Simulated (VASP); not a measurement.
Crystal: MnS.

```
CELL_PARAMETERS angstrom
0.00000 2.60450 2.60450
2.60450 0.00000 2.60450
2.60450 2.60450 0.00000
ATOMIC_POSITIONS crystal
Mn 0.00000 0.00000 0.00000
S 0.50000 0.50000 0.50000
```

| Item | Value |
| --- | --- |
| Program | VASP 6.6.1 |
| Task | relaxation of cell and atoms |
| Functional | PBE |
| Dispersion | D3(BJ) |
| Potentials or basis | VASP PAW PBE potentials, release 64 (Mn_pv, S) |
| Cutoff | 600 eV |
| k mesh | 9 × 9 × 9 |
| Occupations | fermi-dirac, width 0.05 eV |
| Spin | collinear spin, ferromagnetic start |
| Starting moments | [4.0, 0.0] μB |

At the start: pressure -6.7 GPa; volume 17.67 Å³/atom.

Q: How do energy, volume and symmetry change on relaxing?

A: Over 10 steps the energy falls by 48.9 meV/atom and the volume is 15.82 Å³/atom (-10.5 %); space group Fm-3m (No. 225, to 0.1 Å) before and after; moment 4.35 μB per cell.

Step by step:
```tsv
step	energy change (eV)	largest force (eV/Å)	pressure (GPa)	volume (Å³)
1	0.0000	0.0000	-6.66	35.33
2	-0.0974	0.0000	-1.33	31.71
3	0.1165	0.0000	107.21	31.12
4	-0.0978	0.0000	-0.21	31.64
5	-0.0973	0.0000	2.67	31.57
6	-0.0793	0.0000	-3.43	32.79
7	-0.0924	0.0000	-2.49	32.09
8	-0.0960	0.0000	-2.15	31.83
9	-0.0975	0.0000	-1.31	31.70
10	-0.0978	0.0000	-0.05	31.63
```

Final structure:
```cif
data_structure
_symmetry_space_group_name_H-M 'P 1'
_symmetry_Int_Tables_number 1
_cell_length_a 3.5500
_cell_length_b 3.5500
_cell_length_c 3.5500
_cell_angle_alpha 60.000
_cell_angle_beta 60.000
_cell_angle_gamma 60.000
_cell_volume 31.63
loop_
_atom_site_label
_atom_site_type_symbol
_atom_site_fract_x
_atom_site_fract_y
_atom_site_fract_z
_atom_site_occupancy
Mn1 Mn 0.00000 0.00000 0.00000 1
S1 S 0.50000 0.50000 0.50000 1
```

Caveat: a cell with one magnetic atom can't hold antiferromagnetic order, which such compounds often take.

Timing: the PBE+D3(BJ) cell relaxation behind this (2 atoms in its input) took 6.9 min on one MPI rank of virtual AMD Turin. Command: `mpirun -np 1 vasp_std > vasp.out`. The host was shared, so the time is rough.
